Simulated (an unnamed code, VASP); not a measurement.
## TiO2: VASP beside the unnamed code

Contents of INCAR:

```
ALGO = Normal
EDIFF = 1E-8
ENCUT = 520
GGA = PE
GGA_COMPAT = False
ISIF = 2
ISMEAR = -1
LASPH = True
LCHARG = False
LEFG = True
LREAL = False
LWAVE = False
NBANDS = 33
NELM = 120
PREC = Accurate
SIGMA = 0.08
```

File KPOINTS:

```
k-points
0
Gamma
  13 13 13
```

POSCAR

```
TiO2
1.0
   -1.8925000000      1.8925000000      4.6142900000
    1.8925000000     -1.8925000000      4.6142900000
    1.8925000000      1.8925000000     -4.6142900000
Ti O
2 4
Direct
    0.0000000000      0.0000000000      0.0000000000
    0.7500000000      0.2500000000      0.5000000000
    0.2066000000      0.2066000000      0.0000000000
    0.9566000000      0.4566000000      0.5000000000
    0.5434000000      0.0434000000      0.5000000000
    0.7934000000      0.7934000000      0.0000000000
```

Input for the unnamed code:

```yaml
crystal:
  lattice:
    - [-1.8925, 1.8925, 4.61429]
    - [1.8925, -1.8925, 4.61429]
    - [1.8925, 1.8925, -4.61429]
  atoms:
    - { symbol: Ti, position: [0.0, 0.0, 0.0] }
    - { symbol: Ti, position: [0.75, 0.25, 0.5] }
    - { symbol: O, position: [0.2066, 0.2066, 0.0] }
    - { symbol: O, position: [0.9566, 0.4566, 0.5] }
    - { symbol: O, position: [0.5434, 0.0434, 0.5] }
    - { symbol: O, position: [0.7934, 0.7934, 0.0] }
kpoints:
  mp_grid: { grid: [13, 13, 13] }
scf:
  occupations: { method: fermi_dirac, width: 0.08 }
hamiltonian:
  xc: pbe
  pseudopotentials: { kind: paw }
output:
  forces: true
  stress: true
  eigenvalues: true
  efg: { contact_densities: true }
  write_density: true
  write_potential: true
  elf: true
  volumetric_format: npy
```

Change from the starting cell: zz strain of -3 %, PAW files.

Alike in both runs: task electric field gradients; functional PBE; k mesh 13 × 13 × 13; occupations fermi-dirac, width 0.08 eV; no spin polarisation.

|  | VASP | unnamed code |
| --- | --- | --- |
| version | VASP 6.6.1 | unnamed code |
| potentials or method | VASP PAW PBE potentials, release 64 (Ti_sv, O) | PAW with the unnamed code's default frozen-core files, scalar-relativistic |
| plane-wave cutoff (eV) | 520 | 420 |
| valence electrons in the cell | 48 | 48 |

|  | VASP | unnamed code | unnamed code less VASP |
| --- | --- | --- | --- |
| pressure (GPa) | 15.1 | 14.4 | -0.77 |
| traceless stress, the component that is largest in VASP (GPa) | 10.26 | 9.99 | -0.267 |
| rms of the force components (eV/Å) | 0.529 | 0.511 | -0.0184 |
| size of Vzz on the site where it differs most (V/Å²) | 17.2 | 18.7 | +1.52 |

Atom by atom the forces differ by 0.018 eV/Å (rms over components).

How long it took:

|  | VASP | unnamed code |
| --- | --- | --- |
| wall time | not given | 6.9 s |
| run on | 1 core | 2 threads |
| processor | Intel Xeon Platinum 8259CL (Skylake/Cascade Lake) | Intel Xeon 6975P-C (Granite Rapids) |
| launch command | `mpirun -np 1 vasp_std > vasp.out` | `dft run input.yaml --threads 2 --pin off --max-ram 6144MiB --backend cpu --events-out ev --progress --plain --runs-dir out` |

Each run was timed once on a shared host, so it is rough. A run may also have computed things that aren't shown. The unnamed code was a development build. These times show the scale of the cost.
